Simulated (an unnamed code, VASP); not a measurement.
# SnP4: VASP beside the unnamed code

```
CELL_PARAMETERS angstrom
-3.43546 3.43546 2.12781
3.43546 -3.43546 2.12781
3.43546 3.43546 -2.12781
ATOMIC_POSITIONS crystal
Sn 0.00000 0.00000 0.00000
P 0.58760 0.86553 0.45313
P 0.41240 0.13447 0.54687
P 0.86553 0.41240 0.27793
P 0.13447 0.58760 0.72207
```

Change from the starting cell: species swapped into the HoAu4 type (I4/m, No. 87).

Alike in both runs: functional PBE; k mesh 6 × 6 × 6; occupations gaussian, width 0.1 eV; no spin polarisation.

The unnamed code relaxed the structure, and its values are those at the end. VASP's run is a single point on that final structure, the one shown.

|  | VASP | unnamed code |
| --- | --- | --- |
| version | VASP 6.6.1 | unnamed code |
| potentials or method | VASP PAW PBE potentials, release 64 (Sn_d, P) | scalar-relativistic, plane waves, PAW |
| plane-wave cutoff (eV) | 520 | 420 |
| valence electrons in the cell | 34 | 34 |

|  | VASP | unnamed code | unnamed code less VASP |
| --- | --- | --- | --- |
| gap on the k mesh at the Fermi level (eV) | none | none | - |
| pressure (GPa) | -0.1 | 0.1 | +0.22 |
| rms of the force components (eV/Å) | 0.042 | 0.012 | -0.0293 |

A gap of «none» marks a metal or a gap that the smearing closes.

Time and hardware:

- unnamed code: 192 s of wall time on 1 thread of an Intel Xeon at 2.5 GHz (Skylake/Cascade Lake), started by `dft run input.yaml --threads 1 --pin off --max-ram 2560MiB --backend cpu --events-out ev --progress --plain --runs-dir out`.

Each run was timed once on a host shared with other jobs, which can slow it. The unnamed code's time covers its whole relaxation, of 14 steps. The unnamed code was a development build.
